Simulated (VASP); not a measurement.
A run of VASP 6.6.1 is set up as follows.

File POSCAR:

```
Sn
1.0
   -1.3655547753      1.3655547753      1.3655547753
    1.3655547753     -1.3655547753      1.3655547753
    1.3655547753      1.3655547753     -1.3655547753
Sn
1
Direct
    0.0000000000      0.0000000000      0.0000000000
```

File INCAR.step1:

```
SYSTEM = Sn
PREC = Accurate
ENCUT = 550
ISMEAR = -1
SIGMA = 0.08
LREAL = .FALSE.
LASPH = .TRUE.
NELM = 120
NBANDS = 13
GGA = PE
ALGO = Normal
EDIFF = 1E-5
LWAVE = .TRUE.
LCHARG = .FALSE.
GGA_COMPAT = .FALSE.
```

Contents of INCAR.step2:

```
SYSTEM = Sn
PREC = Accurate
ENCUT = 550
EDIFF = 1E-6
ISMEAR = -1
SIGMA = 0.08
LREAL = .FALSE.
LASPH = .TRUE.
NELM = 120
ALGO = Normal
ISIF = 2
LWAVE = .FALSE.
LCHARG = .FALSE.
METAGGA = R2SCAN
LMIXTAU = .TRUE.
NBANDS = 13
ISTART = 1
GGA_COMPAT = .FALSE.
```

Contents of KPOINTS:

```
regular mesh
0
G
  14 14 14
  0 0 0
```

Potentials or basis: VASP PAW PBE potentials, release 64 (Sn_d).

Command:

```console
$ cat potpaw_PBE.64/Sn_d/POTCAR > POTCAR
$ cp INCAR.step1 INCAR
$ mpirun -np 1 vasp_std > vasp.out
$ cp INCAR.step2 INCAR
$ mpirun -np 1 vasp_std > vasp.out
```

Problem. Predict the pressure.

Solution. 535.3 GPa.

Problem. Estimate the band gap on the k mesh.

Solution. Zero (bands 7 and 8 overlap by 16.14 eV).

Caveat: the cell stands under pressure; the PAW data sets were made with another functional, which shifts forces and pressure a little; spin-orbit coupling is left out, which moves the levels of the heavy elements.

The r2SCAN single point behind this took 44 s of wall time on one MPI rank of Intel Xeon (Emerald Rapids). The host was shared with other jobs.
